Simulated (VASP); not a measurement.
# BaO (Fm-3m) in VASP: single point with LDA

Aim: the single point of BaO with LDA.

Program: VASP 6.6.1. These are calculated values, not measurements. Logs are shortened: lines on timing, memory, paths and dates and some standing lists are left out, and cuts for length are marked.

### 1 The cell of the first run

Symmetry: Fm-3m, No. 225, cubic system. The conventional cell has a = 5.500 Å, b = 5.500 Å, c = 5.500 Å, α = 90.00°, β = 90.00°, γ = 90.00°. Within 3.6 Å of Ba (site symmetry m-3m) lie 6 O at 2.75 Å. O (site symmetry m-3m) has 6 Ba at 2.75 Å within 3.6 Å.

### 2 Single point, LDA

Input file INCAR:

```
SYSTEM = BaO
PREC     = Accurate       ! precision mode
ENCUT    = 1340           ! plane-wave cutoff, eV
EDIFF    = 1E-6           ! SCF threshold, eV
ISMEAR   = 0              ! smearing method
SIGMA    = 0.01           ! smearing width, eV
LREAL    = .FALSE.        ! projectors in reciprocal space
LASPH    = .TRUE.         ! aspherical terms in the spheres
NELM     = 120            ! most SCF steps
ALGO     = Normal         ! electronic algorithm
ISIF     = 2              ! what is computed and relaxed
LWAVE    = .FALSE.        ! write WAVECAR
LCHARG   = .TRUE.         ! write CHGCAR
LELF     = .TRUE.         ! ELF
LVHAR    = .TRUE.       
NBANDS   = 15             ! bands
GGA_COMPAT= .FALSE.
```

Input file KPOINTS:

```
Automatic mesh
0
G
  4 4 4
  0 0 0
```

Input file POSCAR:

```
BaO
1.0
    0.0000000000      2.7500000000      2.7500000000
    2.7500000000      0.0000000000      2.7500000000
    2.7500000000      2.7500000000      0.0000000000
Ba O
1 1
Direct
    0.0000000000      0.0000000000      0.0000000000
    0.5000000000      0.5000000000      0.5000000000
```

Potentials or basis: VASP PAW LDA potentials, release 64 (Ba_sv, O_h).

Started as:

```
cat potpaw_LDA.64/Ba_sv/POTCAR potpaw_LDA.64/O_h/POTCAR > POTCAR
mpirun -np 1 vasp_std > vasp.out
```

OUTCAR:

```text
SYSTEM = BaO
   PREC = Accurate
   ENCUT = 1340
   EDIFF = 1E-6
   ISMEAR = 0
   LREAL = .FALSE.
   LASPH = .TRUE.
   NELM = 120
   ISIF = 2

 ion  position               nearest neighbor table
   1  0.000  0.000  0.000-   2 2.75   2 2.75   2 2.75   2 2.75   2 2.75   2 2.75
   2  0.500  0.500  0.500-   1 2.75   1 2.75   1 2.75   1 2.75   1 2.75   1 2.75

  LATTYP: Found a face centered cubic cell.
 ALAT       =     5.5000000000

  Lattice vectors:

 A1 = (   0.0000000000,   2.7500000000,   2.7500000000)
 A2 = (   2.7500000000,   0.0000000000,   2.7500000000)
 A3 = (   2.7500000000,   2.7500000000,   0.0000000000)

Analysis of symmetry for initial positions (statically):
=====================================================================
 Subroutine PRICEL returns:
 Original cell was already a primitive cell.

 Routine SETGRP: Setting up the symmetry group for a
 face centered cubic supercell.

 Subroutine GETGRP returns: Found 48 space group operations
 (whereof 48 operations were pure point group operations)
 out of a pool of 48 trial point group operations.

The static configuration has the point symmetry O_h .

Analysis of symmetry for dynamics (positions and initial velocities):
=====================================================================
 Subroutine PRICEL returns:
 Original cell was already a primitive cell.

 Routine SETGRP: Setting up the symmetry group for a
 face centered cubic supercell.

 Subroutine GETGRP returns: Found 48 space group operations
 (whereof 48 operations were pure point group operations)
 out of a pool of 48 trial point group operations.

The dynamic configuration has the point symmetry O_h .

 Subroutine INISYM returns: Found 48 space group operations
 (whereof 48 operations are pure point group operations),
 and found     1 'primitive' translations

----------------------------------------------------------------------------------------

                                     Primitive cell

  volume of cell :      41.5938

  direct lattice vectors                    reciprocal lattice vectors
     0.000000000  2.750000000  2.750000000    -0.181818182  0.181818182  0.181818182
     2.750000000  0.000000000  2.750000000     0.181818182 -0.181818182  0.181818182
     2.750000000  2.750000000  0.000000000     0.181818182  0.181818182 -0.181818182

  length of vectors
     3.889087297  3.889087297  3.889087297     0.314918329  0.314918329  0.314918329

  position of ions in fractional coordinates (direct lattice)
     0.000000000  0.000000000  0.000000000
     0.500000000  0.500000000  0.500000000

  ion indices of the primitive-cell ions
   primitive index   ion index
                 1           1
                 2           2

----------------------------------------------------------------------------------------

 KPOINTS: Automatic mesh

Automatic generation of k-mesh.
 Grid dimensions read from file:
 generate k-points for:    4    4    4

 Generating k-lattice:

  Cartesian coordinates                     Fractional coordinates (reciprocal lattice)
    -0.045454545  0.045454545  0.045454545     0.250000000  0.000000000  0.000000000
     0.045454545 -0.045454545  0.045454545     0.000000000  0.250000000  0.000000000
     0.045454545  0.045454545 -0.045454545     0.000000000  0.000000000  0.250000000

  Length of vectors
     0.078729582  0.078729582  0.078729582

  Shift w.r.t. Gamma in fractional coordinates (k-lattice)
     0.000000000  0.000000000  0.000000000

 Subroutine IBZKPT returns following result:
 ===========================================

 Found      8 irreducible k-points:

 Following reciprocal coordinates:
            Coordinates               Weight
  0.000000  0.000000  0.000000      1.000000
  0.250000  0.000000  0.000000      8.000000
  0.500000  0.000000  0.000000      4.000000
  0.250000  0.250000  0.000000      6.000000
  0.500000  0.250000  0.000000     24.000000
 -0.250000  0.250000  0.000000     12.000000
  0.500000  0.500000  0.000000      3.000000
 -0.250000  0.500000  0.250000      6.000000
   k-points           NKPTS =      8   k-points in BZ     NKDIM =      8   number of bands    NBANDS=     15
   number of dos      NEDOS =    301   number of ions     NIONS =      2
   total plane-waves  NPLWV = 110592
   dimension x,y,z NGX =    48 NGY =   48 NGZ =   48
   dimension x,y,z NGXF=    96 NGYF=   96 NGZF=   96
   ions per type =               1   1
   NGX,Y,Z   is equivalent  to a cutoff of  20.52, 20.52, 20.52 a.u.
   NGXF,Y,Z  is equivalent  to a cutoff of  41.04, 41.04, 41.04 a.u.
 SYSTEM =  BaO
   PREC   = accura    normal or accurate (medium, high low for compatibility)
   ISTART =      0    job   : 0-new  1-cont  2-samecut
   ICHARG =      2    charge: 1-file 2-atom 10-const
   ISPIN  =      1    spin polarized calculation?
   LNONCOLLINEAR =      F non collinear calculations
   LSORBIT =      F    spin-orbit coupling
   LASPH  =      T    aspherical Exc in radial PAW
   ENCUT  = 1340.0 eV  98.49 Ry    9.92 a.u.  11.61 11.61 11.61*2*pi/ulx,y,z
   NELM   =    120;   NELMIN=  2; NELMDL= -5     # of ELM steps
   EDIFF  = 0.1E-05   stopping-criterion for ELM
   LREAL  =      F    real-space projection
   EDIFFG = 0.1E-04   stopping-criterion for IOM
   NSW    =      0    number of steps for IOM
   IBRION =     -1    ionic relax: 0-MD 1-quasi-New 2-CG
   NFREE  =      0    steps in history (QN), initial steepest desc. (CG)
   ISIF   =      2    stress and relaxation
   ISYM   =      2    0-nonsym 1-usesym 2-fastsym
   POTIM  = 0.5000    time-step for ionic-motion
   TEBEG  =    0.0;   TEEND  =   0.0 temperature during run
   PSTRESS=    0.0 pullay stress
   NELECT =      16.0000    total number of electrons
   NUPDOWN=      -1.0000    fix difference up-down
   EMIN   =  10.00;   EMAX   =-10.00  energy-range for DOS
   EFERMI =   0.00;   METHOD = LEGACY
   ISMEAR =     0;   SIGMA  =   0.01  broadening in eV -4-tet -1-fermi 0-gaus
   EFERMI_NEDOS =   21; number of points for ismear=-14 and -15
   IALGO  =     38    algorithm
   IMIX   =      4    mixing-type and parameters
     AMIX     =   0.40;   BMIX     =  1.00
     AMIX_MAG =   1.60;   BMIX_MAG =  1.00
  volume/ion in A,a.u.               =      20.80       140.34
  Fermi-wavevector in a.u.,A,eV,Ry     =   1.190617  2.249940 19.287200  1.417569
  Thomas-Fermi vector in A             =   2.326698
   LORBIT       =      0    0 simple, 1 ext, 2 COOP (PROOUT), +10 PAW based schemes
   GGA     = CA    functional components
   LHFCALC =     F    Hartree Fock is set to
   AEXX    =    0.0000 exact exchange contribution
   IVDW    =     0    specifies the selected vdW correction
   LEPSILON=     F    determine dielectric tensor
   LRPA    =     F    only Hartree local field effects (RPA)
 non-spin polarized calculation
 Gauss-broadening in eV      SIGMA  =   0.01
  energy-cutoff  :     1340.00
  volume of cell :       41.59
 maximum number of plane-waves:      4656
 NGX is ok and might be reduce to    48

 number of electron      16.0000000 magnetization

 Free energy of the ion-electron system (eV)
  ---------------------------------------------------
  ext. energy  EPLUGINS =         0.00000000
  ---------------------------------------------------
  free energy    TOTEN  =       -13.11278333 eV

  energy without entropy =      -13.11278333  energy(sigma->0) =      -13.11278333

 E-fermi :   1.9368     XC(G=0): -10.1675

 val. band max:        1.8817534217   @ k =   0.5000   0.5000   0.0000
 cond. band min:       3.6222873074   @ k =   0.5000   0.5000   0.0000
 fundamental gap:      1.7405338857
 Fermi energy:         1.9368482833

 k-point     1 :       0.0000    0.0000    0.0000
  band No.  band energies     occupation
      1     -23.8815      2.00000
      2     -12.8735      2.00000
      3      -8.3506      2.00000
      4      -8.3506      2.00000
      5      -8.3506      2.00000
      6       1.4610      2.00000
      7       1.4610      2.00000
      8       1.4610      2.00000
      9       5.2897      0.00000
     10       6.4612      0.00000
     11       6.4612      0.00000
     12       6.4612      0.00000
     13       8.8307      0.00000
     14       8.8307      0.00000
     15      11.5655      0.00000

 k-point     2 :       0.2500    0.0000    0.0000
  band No.  band energies     occupation
      1     -23.7403      2.00000
      2     -13.2973      2.00000
      3      -8.4520      2.00000
      4      -8.4167      2.00000
      5      -8.4167      2.00000
      6       0.4377      2.00000
      7       0.7981      2.00000
      8       0.7981      2.00000
      9       6.2168      0.00000
     10       7.5788      0.00000
     11       7.5808      0.00000
     12       7.5808      0.00000
     13      10.2810      0.00000
     14      10.2810      0.00000
     15      14.7515      0.00000

 k-point     3 :       0.5000    0.0000    0.0000
  band No.  band energies     occupation
      1     -23.5909      2.00000
      2     -13.7200      2.00000
      3      -8.5388      2.00000
      4      -8.4794      2.00000
      5      -8.4794      2.00000
      6      -0.2890      2.00000
      7       0.2632      2.00000
      8       0.2632      2.00000
      9       6.7210      0.00000
     10       9.0639      0.00000
     11       9.0639      0.00000
     12       9.9466      0.00000
     13      12.5843      0.00000
     14      12.5843      0.00000
     15      15.2005      0.00000
[... 55 lines left out ...]
 k-point     7 :       0.5000    0.5000    0.0000
  band No.  band energies     occupation
      1     -23.5140      2.00000
      2     -13.0758      2.00000
      3      -9.9868      2.00000
      4      -8.9960      2.00000
      5      -8.9960      2.00000
      6       1.6807      2.00000
      7       1.6807      2.00000
      8       1.8818      2.00000
      9       3.6223      0.00000
     10       7.8978      0.00000
     11      10.8874      0.00000
     12      11.1626      0.00000
     13      11.8123      0.00000
     14      11.8123      0.00000
     15      15.2689      0.00000

 k-point     8 :      -0.2500    0.5000    0.2500
  band No.  band energies     occupation
      1     -23.5079      2.00000
      2     -13.3058      2.00000
      3      -9.5275      2.00000
      4      -9.5275      2.00000
      5      -8.4058      2.00000
      6       0.4233      2.00000
      7       1.6518      2.00000
      8       1.6518      2.00000
      9       6.3585      0.00000
     10       6.3585      0.00000
     11       8.8034      0.00000
     12      11.7818      0.00000
     13      11.8371      0.00000
     14      13.6929      0.00000
     15      15.1537      0.00000

------------------------ aborting loop because EDIFF is reached ----------------------------------------

  FORCE on cell =-STRESS in cart. coord.  units (eV):
  Direction    XX          YY          ZZ          XY          YZ          ZX
  --------------------------------------------------------------------------------------
  -------------------------------------------------------------------------------------
  Total       -0.2452114     -0.2452114     -0.2452114     -0.0000000     -0.0000000     -0.0000000
  in kB       -9.4454607     -9.4454607     -9.4454607     -0.0000000     -0.0000000     -0.0000000
  external PRESSURE =      -9.4454607 kB  Pullay stress =       0.0000000 kB

 VOLUME and BASIS-vectors are now :
 -----------------------------------------------------------------------------
  energy-cutoff  :     1340.00
  volume of cell :       41.59
      direct lattice vectors                 reciprocal lattice vectors
     0.000000000  2.750000000  2.750000000    -0.181818182  0.181818182  0.181818182
     2.750000000  0.000000000  2.750000000     0.181818182 -0.181818182  0.181818182
     2.750000000  2.750000000  0.000000000     0.181818182  0.181818182 -0.181818182

 POSITION                                       TOTAL-FORCE (eV/Angst)
 -----------------------------------------------------------------------------------
      0.00000      0.00000      0.00000         0.000000      0.000000     -0.000000
      2.75000      2.75000      2.75000        -0.000000     -0.000000      0.000000
 -----------------------------------------------------------------------------------
    total drift:                               -0.000000     -0.000000     -0.000000

  FREE ENERGIE OF THE ION-ELECTRON SYSTEM (eV)
  ---------------------------------------------------
  free  energy   TOTEN  =       -13.1127833307 eV

  energy  without entropy=      -13.1127833307  energy(sigma->0) =      -13.11278333
```

It took 24 s on 1 thread of AMD EPYC 7R13 (Zen 3), shared host; peak memory 0.25 GiB.

Results:

```yaml
Free_energy: -13.1128 eV
Pressure: -0.9 GPa
Band_gap_on_the_k_mesh: 1.74 eV
```

Levels at points of the mesh, in eV from the valence-band top:
```csv
k point,band 5,band 6,band 7,band 8,band 9,band 10,band 11,band 12
"(0.00, 0.00, 0.00)",-10.23,-0.42,-0.42,-0.42,3.41,4.58,4.58,4.58
"(0.50, 0.00, 0.00)",-10.36,-2.17,-1.62,-1.62,4.84,7.18,7.18,8.06
"(0.50, 0.50, 0.00)",-10.88,-0.20,-0.20,0.00,1.74,6.02,9.01,9.28
```

Caveat: the k points lie up to 0.49 Å⁻¹ apart; spin-orbit coupling is left out, which moves the levels of the heavy elements. A k mesh can miss the band edges.
